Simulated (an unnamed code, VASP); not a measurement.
# Two plane-wave programs on Al

Contents of INCAR:

```
PREC     = Accurate       # precision mode
ENCUT    = 520            # plane-wave cutoff, eV
EDIFF    = 1E-6           # SCF threshold, eV
ISMEAR   = 0              # smearing method
SIGMA    = 0.15           # smearing width, eV
LREAL    = F              # projectors in reciprocal space
LASPH    = T              # aspherical terms in the spheres
NELM     = 100            # most SCF steps
ALGO     = Fast           # electronic algorithm
ISIF     = 2              # what is computed and relaxed
LWAVE    = F              # write WAVECAR
LCHARG   = F              # write CHGCAR
GGA      = PS             # functional
NBANDS   = 8              # bands
```

KPOINTS

```
Automatic mesh
0
Gamma
  26 26 26
```

POSCAR

```
Al
1.0
   -1.6425838815      1.5702941263      1.6064390039
    1.6425838815     -1.5702941263      1.6064390039
    1.6425838815      1.5702941263     -1.6064390039
Al
1
Direct
    0.0000000000      0.0000000000      0.0000000000
```

Input for the unnamed code:

```yaml
crystal:
  lattice:
    - [-1.6425838815, 1.5702941263, 1.6064390039]
    - [1.6425838815, -1.5702941263, 1.6064390039]
    - [1.6425838815, 1.5702941263, -1.6064390039]
  atoms:
    - { symbol: Al, position: [0.0, 0.0, 0.0] }
basis:
  ecutwfc: 420
kpoints:
  mp_grid: { grid: [26, 26, 26] }
hamiltonian:
  xc: pbesol
scf:
  occupations: { method: gaussian, width: 0.15 }
output:
  forces: true
  stress: true
  eigenvalues: true
```

Change from the starting cell: strain +0.0225 x Voigt [1, -1, 0, 0, 0, 0], atoms carried along.

Alike in both runs: task single point; functional PBEsol; k mesh 26 × 26 × 26; occupations gaussian, width 0.15 eV; no spin polarisation.

|  | VASP | unnamed code |
| --- | --- | --- |
| version | VASP 6.6.1 | unnamed code |
| potentials or method | VASP PAW PBE potentials, release 64 (Al) | scalar-relativistic, plane waves, PAW |
| plane-wave cutoff (eV) | 520 | 420 |
| valence electrons in the cell | 3 | 3 |

|  | VASP | unnamed code | unnamed code less VASP |
| --- | --- | --- | --- |
| gap on the k mesh at the Fermi level (eV) | none | none | - |
| pressure (GPa) | 0.0 | 0.0 | -0.06 |
| traceless stress, the component that is largest in VASP (GPa) | -0.79 | -0.80 | -0.001 |

VASP's potentials were made for PBE, not for PBEsol. A gap of «none» marks a metal or a gap that the smearing closes. With one functional, cell and mesh, what is left measures potentials, basis and numerics.

How long it took:

|  | unnamed code | VASP |
| --- | --- | --- |
| wall time | 15 s | not given |
| run on | 1 thread | 1 core |
| processor | Arm Neoverse V1 | Intel Xeon 6975P-C (Granite Rapids) |
| launch command | `dft run input.yaml --threads 1 --pin off --max-ram 2560MiB --backend cpu --events-out ev --progress --plain --runs-dir out` | `mpirun -np 1 vasp_std > vasp.out` |

Each time is that of a single run on a host shared with other jobs, which can slow it. A run may also have computed things that aren't shown. The unnamed code was a development build.
